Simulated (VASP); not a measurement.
A run of VASP 6.6.1 is set up as follows.

File INCAR:

```
ALGO = Normal
EDIFF = 1E-7
ENCUT = 520
GGA = PE
ISIF = 2
ISMEAR = -1
LASPH = True
LCHARG = True
LELF = True
LREAL = False
LVHAR = True
LWAVE = False
NBANDS = 60
NELM = 80
PREC = Accurate
SIGMA = 0.02
```

File KPOINTS:

```
k-points
0
Gamma
  6 6 4
```

The input POSCAR:

```
ZrTi3O8
1.0
    5.3354979652     -1.9349325304      0.0390638957
    5.3354979652      1.9349325304      0.0390638957
   -2.8070482056      0.0000000000      7.1970981074
Ti O Zr
3 8 1
Direct
    0.0071396205      0.0071396205      0.0173921999
    0.2497215289      0.2497215289      0.3746418955
   -0.0079443928     -0.0079443928      0.5025224635
    0.4484482214      0.4484482214      0.4743820971
    0.2032772381      0.2032772381      0.1080019069
    0.0389241309      0.0389241309      0.2708734595
    0.7922554825      0.7922554825      0.3955188794
    0.4711500250      0.4711500250      0.9847121991
    0.1974440191      0.1974440191      0.5865474028
    0.0382341048      0.0382341048      0.7621351558
    0.8087049190      0.8087049190      0.9033077961
    0.2526451025      0.2526451025      0.8699645444
```

Potentials or basis: VASP PAW PBE potentials, release 64 (Ti_sv, O, Zr_sv).

Launch:

```console
$ cat potpaw_PBE.64/Ti_sv/POTCAR potpaw_PBE.64/O/POTCAR potpaw_PBE.64/Zr_sv/POTCAR > POTCAR
$ mpirun -np 1 vasp_std > vasp.out
```

Task: Estimate the pressure.

Result: 0.5 GPa.

Task: What does it give for the band gap on the k mesh?

Result: 2.33 eV (least direct gap 2.65 eV).

Task: Estimate the largest force.

Result: 0.049 eV/Å.

Stress tensor (GPa, compression positive):
```
0.58 0.00 0.07
0.00 0.48 0.00
0.07 0.00 0.57
```

A k mesh can miss the band edges.

Timing: the PBE single point behind this (12 atoms in its input) took 16 min (wall time) on one MPI rank of Intel Xeon 8481C. The host was shared with other jobs, which can slow a run.
